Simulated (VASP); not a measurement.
# WO (F-43m) in VASP: further runs

Runs on WO. Level: PBE+U. Tasks: single point.

Program: VASP 6.6.1. These are calculated values, not measurements. Logs are shortened: lines on timing, memory, paths and dates and some standing lists are left out, and cuts for length are marked.

## (1) The cell of the first run

The structure is cubic, space group F-43m (No. 216). The conventional cell has a = 4.589 Å, b = 4.589 Å, c = 4.589 Å, α = 90.00°, β = 90.00°, γ = 90.00°. W (site symmetry -43m) has 4 O at 1.99 Å within 2.6 Å. Within 2.6 Å of O (site symmetry -43m) lie 4 W at 1.99 Å.

## (2) Single point, PBE+U, collinear spin

The input, INCAR:

```
PREC     = Accurate       # precision mode
ENCUT    = 520            # plane-wave cutoff, eV
EDIFF    = 1E-6           # SCF threshold, eV
ISMEAR   = 0              # smearing method
SIGMA    = 0.02           # smearing width, eV
LREAL    = False          # projectors in reciprocal space
LASPH    = True           # aspherical terms in the spheres
NELM     = 150            # most SCF steps
ALGO     = Normal         # electronic algorithm
ISIF     = 2              # what is computed and relaxed
LWAVE    = False          # write WAVECAR
LCHARG   = False          # write CHGCAR
ISPIN    = 2              # spin polarisation
MAGMOM   = 1 -1 0 0       # initial moments
LORBIT   = 11             # projections on sites
LMAXMIX  = 4              # l up to which the mixer works
LDAU     = True           # DFT+U
LDAUTYPE = 2            
LDAUL    = 2 -1           # shell
LDAUU    = 6.2 0          # U, eV
LDAUJ    = 0 0          
LDAUPRINT= 1            
GGA      = PE             # functional
NBANDS   = 32             # bands
```

The input, KPOINTS:

```
Automatic mesh
0
Gamma
  10 10 5
```

The input, POSCAR:

```
WO
1.0
    0.0000000000      2.2945749475      2.2945749475
    2.2945749475      0.0000000000      2.2945749475
    4.5891498951      4.5891498951      0.0000000000
W O
2 2
Direct
    0.0000000000      1.0000000000      1.0000000000
    0.0000000000      1.0000000000      0.5000000000
    0.2500000000      0.2500000000      0.1250000000
    0.2500000000      0.2500000000      0.6250000000
```

Potentials or basis: VASP PAW PBE potentials, release 64 (W_sv, O).

Run with:

```console
cat potpaw_PBE.64/W_sv/POTCAR potpaw_PBE.64/O/POTCAR > POTCAR
mpirun -np 1 vasp_std > vasp.out
```

OUTCAR:

```text
PREC = Accurate
   ENCUT = 520
   EDIFF = 1E-6
   ISMEAR = 0
   LREAL = False
   LASPH = True
   NELM = 150
   ISIF = 2
   ISPIN = 2
   LORBIT = 11
   GGA = PE

 ion  position               nearest neighbor table
   1  0.000  0.000  0.000-   3 1.99   3 1.99   3 1.99   4 1.99   2 3.25   2 3.25   2 3.25   2 3.25
                             2 3.25   2 3.25
   2  0.000  0.000  0.500-   4 1.99   4 1.99   4 1.99   3 1.99   1 3.25   1 3.25   1 3.25   1 3.25
                             1 3.25   1 3.25
   3  0.250  0.250  0.125-   1 1.99   1 1.99   1 1.99   2 1.99
   4  0.250  0.250  0.625-   2 1.99   2 1.99   2 1.99   1 1.99

  LATTYP: Found a trigonal (rhomboedric) cell.
 ALAT       =     5.6205377981
 COS(alpha) =     0.8333333333

  Lattice vectors:

 A1 = (   4.5891498951,   2.2945749476,  -2.2945749475)
 A2 = (   2.2945749476,   2.2945749476,  -4.5891498950)
 A3 = (   2.2945749476,   4.5891498951,  -2.2945749475)

Analysis of symmetry for initial positions (statically):
=====================================================================
 Subroutine PRICEL returns following result:

  LATTYP: Found a face centered cubic cell.
 ALAT       =     4.5891498950
[... 12 lines left out ...]
 Subroutine GETGRP returns: Found  6 space group operations
 (whereof  6 operations were pure point group operations)
 out of a pool of 12 trial point group operations.

The static configuration has the point symmetry C_3v.

Analysis of symmetry for dynamics (positions and initial velocities):
=====================================================================
 Subroutine PRICEL returns following result:

  LATTYP: Found a face centered cubic cell.
 ALAT       =     4.5891498950
[... 12 lines left out ...]
 Subroutine GETGRP returns: Found  6 space group operations
 (whereof  6 operations were pure point group operations)
 out of a pool of 12 trial point group operations.

The dynamic configuration has the point symmetry C_3v.

Analysis of structural, dynamic, and magnetic symmetry:
=====================================================================
 Subroutine PRICEL returns following result:

  LATTYP: Found a face centered cubic cell.
 ALAT       =     4.5891498950
[... 12 lines left out ...]
 Subroutine GETGRP returns: Found  6 space group operations
 (whereof  6 operations were pure point group operations)
 out of a pool of 12 trial point group operations.

The overall configuration has the point symmetry C_3v.

 Subroutine INISYM returns: Found  6 space group operations
 (whereof  6 operations are pure point group operations),
 and found     2 'primitive' translations

----------------------------------------------------------------------------------------

                                     Primitive cell

  volume of cell :      24.1622

  direct lattice vectors                    reciprocal lattice vectors
     0.000000000  2.294574947  2.294574947    -0.217905282  0.217905282  0.217905282
     2.294574947  0.000000000  2.294574947     0.217905282 -0.217905282  0.217905282
     2.294574948  2.294574948  0.000000000     0.217905282  0.217905282 -0.217905282

  length of vectors
     3.245019011  3.245019011  3.245019011     0.377423019  0.377423019  0.377423019

[... 160 lines left out ...]
 -0.0037  0.0037 -0.0002  0.2348 -0.0004
  0.0000  0.0004  0.0000 -0.0004  0.0532

 occupancies and eigenvectors

  o =  0.0532  v =  0.0000  0.0000  0.0000  0.0000  0.0000 -0.0026 -0.0013 -1.0000 -0.0013  0.0000      0.0000  0.0000  0.0000  0.0000  0.0000  0.0000  0.0000  0.0000  0.0000  0.0000
  o =  0.0532  v =  0.0000  0.0000  0.0000  0.0000  0.0000  0.0000 -0.0022  0.0000  0.0022  1.0000      0.0000  0.0000  0.0000  0.0000  0.0000  0.0000  0.0000  0.0000  0.0000  0.0000
  o =  0.2311  v =  0.0000  0.0000  0.0000  0.0000  0.0000  0.0000  0.7071 -0.0000 -0.7071  0.0031      0.0000  0.0000  0.0000  0.0000  0.0000  0.0000  0.0000  0.0000  0.0000  0.0000
  o =  0.2311  v =  0.0000  0.0000  0.0000  0.0000  0.0000  0.8165  0.4082 -0.0031  0.4082 -0.0000      0.0000  0.0000  0.0000  0.0000  0.0000  0.0000  0.0000  0.0000  0.0000  0.0000
  o =  0.2422  v =  0.0000  0.0000  0.0000  0.0000  0.0000 -0.5774  0.5774  0.0000  0.5774  0.0000      0.0000  0.0000  0.0000  0.0000  0.0000  0.0000  0.0000  0.0000  0.0000  0.0000
  o =  0.3026  v =  0.0000 -0.7071  0.0000  0.7071  0.0013  0.0000  0.0000  0.0000  0.0000  0.0000      0.0000  0.0000  0.0000  0.0000  0.0000  0.0000  0.0000  0.0000  0.0000  0.0000
  o =  0.3026  v =  0.8165  0.4082  0.0013  0.4082 -0.0000  0.0000  0.0000  0.0000  0.0000  0.0000      0.0000  0.0000  0.0000  0.0000  0.0000  0.0000  0.0000  0.0000  0.0000  0.0000
  o =  0.3059  v =  0.5774 -0.5774 -0.0000 -0.5774 -0.0000  0.0000  0.0000  0.0000  0.0000  0.0000      0.0000  0.0000  0.0000  0.0000  0.0000  0.0000  0.0000  0.0000  0.0000  0.0000
  o =  0.7945  v = -0.0011 -0.0005  1.0000 -0.0005 -0.0000  0.0000  0.0000  0.0000  0.0000  0.0000      0.0000  0.0000  0.0000  0.0000  0.0000  0.0000  0.0000  0.0000  0.0000  0.0000
  o =  0.7945  v =  0.0000  0.0009  0.0000 -0.0009  1.0000  0.0000  0.0000  0.0000  0.0000  0.0000      0.0000  0.0000  0.0000  0.0000  0.0000  0.0000  0.0000  0.0000  0.0000  0.0000

atom =   2  type =  1  l = 2

 onsite density matrix

spin component  1

  0.2348 -0.0037 -0.0005 -0.0037 -0.0000
 -0.0037  0.2348 -0.0002  0.0037  0.0004
 -0.0005 -0.0002  0.0532 -0.0002 -0.0000
 -0.0037  0.0037 -0.0002  0.2348 -0.0004
 -0.0000  0.0004 -0.0000 -0.0004  0.0532

spin component  2

  0.3037 -0.0011 -0.0005 -0.0011  0.0000
 -0.0011  0.3037 -0.0003  0.0011  0.0005
 -0.0005 -0.0003  0.7945 -0.0003 -0.0000
 -0.0011  0.0011 -0.0003  0.3037 -0.0005
  0.0000  0.0005 -0.0000 -0.0005  0.7945

 occupancies and eigenvectors

  o =  0.0532  v =  0.0026  0.0013  1.0000  0.0013  0.0001  0.0000  0.0000  0.0000  0.0000  0.0000      0.0000  0.0000  0.0000  0.0000  0.0000  0.0000  0.0000  0.0000  0.0000  0.0000
  o =  0.0532  v = -0.0000 -0.0022 -0.0001  0.0022  1.0000  0.0000  0.0000  0.0000  0.0000  0.0000      0.0000  0.0000  0.0000  0.0000  0.0000  0.0000  0.0000  0.0000  0.0000  0.0000
  o =  0.2311  v = -0.0000  0.7071  0.0000 -0.7071  0.0031  0.0000  0.0000  0.0000  0.0000  0.0000      0.0000  0.0000  0.0000  0.0000  0.0000  0.0000  0.0000  0.0000  0.0000  0.0000
  o =  0.2311  v = -0.8165 -0.4082  0.0031 -0.4082  0.0000  0.0000  0.0000  0.0000  0.0000  0.0000      0.0000  0.0000  0.0000  0.0000  0.0000  0.0000  0.0000  0.0000  0.0000  0.0000
  o =  0.2422  v =  0.5774 -0.5774 -0.0000 -0.5774  0.0000  0.0000  0.0000  0.0000  0.0000  0.0000      0.0000  0.0000  0.0000  0.0000  0.0000  0.0000  0.0000  0.0000  0.0000  0.0000
  o =  0.3026  v =  0.0000  0.0000  0.0000  0.0000  0.0000 -0.0000 -0.7071 -0.0000  0.7071  0.0013      0.0000  0.0000  0.0000  0.0000  0.0000  0.0000  0.0000  0.0000  0.0000  0.0000
  o =  0.3026  v =  0.0000  0.0000  0.0000  0.0000  0.0000  0.8165  0.4082  0.0013  0.4083  0.0000      0.0000  0.0000  0.0000  0.0000  0.0000  0.0000  0.0000  0.0000  0.0000  0.0000
  o =  0.3059  v =  0.0000  0.0000  0.0000  0.0000  0.0000  0.5774 -0.5774 -0.0000 -0.5774 -0.0000      0.0000  0.0000  0.0000  0.0000  0.0000  0.0000  0.0000  0.0000  0.0000  0.0000
  o =  0.7945  v =  0.0000  0.0000  0.0000  0.0000  0.0000 -0.0011 -0.0005  1.0000 -0.0005  0.0000      0.0000  0.0000  0.0000  0.0000  0.0000  0.0000  0.0000  0.0000  0.0000  0.0000
  o =  0.7945  v =  0.0000  0.0000  0.0000  0.0000  0.0000  0.0000  0.0009 -0.0000 -0.0009  1.0000      0.0000  0.0000  0.0000  0.0000  0.0000  0.0000  0.0000  0.0000  0.0000  0.0000

 number of electron      40.0000009 magnetization       0.0000000

 Free energy of the ion-electron system (eV)
  ---------------------------------------------------
  ext. energy  EPLUGINS =         0.00000000
  ---------------------------------------------------
  free energy    TOTEN  =       -24.70223803 eV

  energy without entropy =      -24.70223803  energy(sigma->0) =      -24.70223803

 E-fermi :  10.5440     XC(G=0): -12.6580

 val. band max:       10.3367388097   @ k =   0.3000   0.3000   0.0000
 cond. band min:      11.0763284587   @ k =  -0.2000   0.2000   0.0000
 fundamental gap:      0.7395896490
 Fermi energy:        10.5440153922

 spin component 1

 k-point     1 :       0.0000    0.0000    0.0000
  band No.  band energies     occupation
      1     -65.5812      1.00000
      2     -64.7669      1.00000
      3     -30.0838      1.00000
      4     -29.8667      1.00000
      5     -29.8666      1.00000
      6     -28.8992      1.00000
[... 1673 lines left out ...]
     31      23.3494      0.00000
     32      23.6321      0.00000

 [... further k-points ...]

------------------------ aborting loop because EDIFF is reached ----------------------------------------

  FORCE on cell =-STRESS in cart. coord.  units (eV):
  Direction    XX          YY          ZZ          XY          YZ          ZX
  --------------------------------------------------------------------------------------
  -------------------------------------------------------------------------------------
  Total       15.3934657     15.3934657     15.3934657     -0.0936317      0.0936317      0.0936317
  in kB      510.3642643    510.3642643    510.3642643     -3.1043226      3.1043226      3.1043226
  external PRESSURE =     510.3642643 kB  Pullay stress =       0.0000000 kB

 VOLUME and BASIS-vectors are now :
 -----------------------------------------------------------------------------
  energy-cutoff  :      520.00
  volume of cell :       48.32
      direct lattice vectors                 reciprocal lattice vectors
     0.000000000  2.294574948  2.294574948    -0.217905282  0.217905282  0.217905282
     2.294574948  0.000000000  2.294574948     0.217905282 -0.217905282  0.217905282
     4.589149895  4.589149895  0.000000000     0.108952641  0.108952641 -0.108952641

 POSITION                                       TOTAL-FORCE (eV/Angst)
 -----------------------------------------------------------------------------------
      0.00000      0.00000      0.00000         0.341409      0.341409     -0.341409
      2.29457      2.29457      0.00000         0.341409      0.341409     -0.341409
      1.14729      1.14729      1.14729        -0.341409     -0.341409      0.341409
      3.44186      3.44186      1.14729        -0.341409     -0.341409      0.341409
 -----------------------------------------------------------------------------------
    total drift:                                0.000104      0.000104     -0.000110

  FREE ENERGIE OF THE ION-ELECTRON SYSTEM (eV)
  ---------------------------------------------------
  free  energy   TOTEN  =       -24.7022380343 eV

  energy  without entropy=      -24.7022380343  energy(sigma->0) =      -24.70223803

 total charge

# of ion       s       p       d       tot
------------------------------------------
    1        2.309   6.344   3.260  11.913
    2        2.309   6.344   3.260  11.913
    3        1.578   3.640   0.000   5.218
    4        1.578   3.640   0.000   5.218
--------------------------------------------------
tot          7.774  19.967   6.521  34.263

 magnetization (x)

# of ion       s       p       d       tot
------------------------------------------
    1        0.026   0.026   1.674   1.725
    2       -0.026  -0.026  -1.674  -1.725
    3       -0.000   0.032   0.000   0.032
    4        0.000  -0.032   0.000  -0.032
--------------------------------------------------
tot          0.000   0.000   0.000   0.000
```

It took 78 s on 1 thread of Intel Xeon 6975P-C (Granite Rapids), shared host; peak memory 0.27 GiB.

What came out:

```
Free energy                                           : -24.7022 eV
Pressure                                              : 51.0 GPa
Band gap on the k mesh                                : 0.74 eV
Net moment                                            : 0.00 μB per cell
Site moments                                          : W +1.73, -1.73; O +0.03, -0.03 μB
Valence electrons inside the program's atomic spheres : W 11.91; O 5.22
```

Eigenvalues of the final occupation matrices:
```
    site  spin  trace               eigenvalues
site 1 d     1   2.50  0.30 0.30 0.31 0.79 0.79
site 1 d     2   0.81  0.05 0.05 0.23 0.23 0.24
site 2 d     1   0.81  0.05 0.05 0.23 0.23 0.24
site 2 d     2   2.50  0.30 0.30 0.31 0.79 0.79
```

Caveat: the cell stands under pressure; spin-orbit coupling is left out, which moves the levels of the heavy elements. A k mesh can miss the band edges.

(Part 1 of 2 ends here.)
